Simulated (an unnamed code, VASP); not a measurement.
## Two plane-wave programs on AlN

```
Al N
1.0
     3.27586    0.00000    0.00000
    -1.63793    2.83698    0.00000
     0.00000    0.00000    4.10069
Al N
2 2
Direct
  0.33333 0.66667 0.75547
  0.66667 0.33333 0.25547
  0.33333 0.66667 0.23947
  0.66667 0.33333 0.73947
```

Change from the starting cell: mode 4 frozen in at -0.043 Å, equal normal strain along x, y and z +0.0000.

Alike in both runs: task single point; functional LDA; k mesh 9 × 9 × 6; occupations gaussian, width 0.05 eV; no spin polarisation.

|  | VASP | unnamed code |
| --- | --- | --- |
| version | VASP 6.6.1 | unnamed code |
| potentials or method | VASP PAW LDA potentials, release 64 (Al, N), cutoff 520 eV | scalar-relativistic, plane waves, PAW |
| valence electrons in the cell | 16 | 16 |

```tsv
	VASP	unnamed code	unnamed code less VASP
gap on the k mesh at the Fermi level (eV)	3.65	3.64	-0.009
least direct gap on the mesh (eV)	3.65	3.64	-0.009
pressure (GPa)	1.1	0.4	-0.63
traceless stress, the component that is largest in VASP (GPa)	1.37	1.50	+0.123
rms of the force components (eV/Å)	0.121	0.114	-0.0062
```

LDA's correlation is that of Perdew and Zunger in VASP and of Perdew and Wang (1992) in the unnamed code. Atom by atom the forces differ by 0.006 eV/Å (rms over components).

Cost of the runs:

- unnamed code: 0.93 s of wall time on 1 thread of an AMD EPYC 9R45 (Zen 5), started by `dft run input.yaml --threads 1 --pin off --max-ram 2048MiB --backend cpu --events-out ev --progress --plain --runs-dir out`.

Each run was timed once on a shared host, so it is rough. A run may also have computed things that aren't shown. The unnamed code was a development build.
